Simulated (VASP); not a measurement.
Here is a VASP 6.6.1 calculation.

File INCAR:

```
SYSTEM = Ga3As4Se
PREC     = Accurate       ! precision mode
ENCUT    = 500            ! plane-wave cutoff, eV
EDIFF    = 1E-6           ! SCF threshold, eV
ISMEAR   = 0              ! smearing method
SIGMA    = 0.2            ! smearing width, eV
LREAL    = .False.        ! projectors in reciprocal space
LASPH    = .True.         ! aspherical terms in the spheres
NELM     = 120            ! most SCF steps
ALGO     = Normal         ! electronic algorithm
ISIF     = 2              ! what is computed and relaxed
LWAVE    = .False.        ! write WAVECAR
LCHARG   = .False.        ! write CHGCAR
GGA      = PE             ! functional
NBANDS   = 42             ! bands
GGA_COMPAT= .False.
```

File KPOINTS:

```
Automatic mesh
0
Gamma
  3 3 3
  0 0 0
```

POSCAR

```
Ga3As4Se
1.0
    5.8734829865      0.0000000000      0.0000000000
    0.0000000000      5.8734829865      0.0000000000
    0.0000000000      0.0000000000      5.8734829865
Ga As Se
3 4 1
Direct
    0.0000000000      0.5000000000      0.5000000000
    0.5000000000      0.5000000000      0.0000000000
    0.5000000000      0.0000000000      0.5000000000
    0.2643075262      0.7356924738      0.7356924738
    0.7356924738      0.7356924738      0.2643075262
    0.7356924738      0.2643075262      0.7356924738
    0.2643075262      0.2643075262      0.2643075262
    0.0000000000      0.0000000000      0.0000000000
```

Potentials or basis: VASP PAW PBE potentials, release 64 (Ga_d, As, Se).

Launch:

```bash
$ cat potpaw_PBE.64/Ga_d/POTCAR potpaw_PBE.64/As/POTCAR potpaw_PBE.64/Se/POTCAR > POTCAR
$ mpirun -np 1 vasp_std > vasp.out
```

Task: What does it give for the band gap on the k mesh?

Result: Zero (an odd number of electrons rules out a gap without spin polarisation).

Task: Predict the pressure.

Result: 0.3 GPa.

Caveat: an odd number of electrons without spin polarisation forces a metal; a magnetic or distorted state may lie lower.

The PBE single point behind this (8 atoms in its input) took 46 s on one MPI rank of Intel Xeon 8481C. The host was shared with other jobs, which can slow a run.
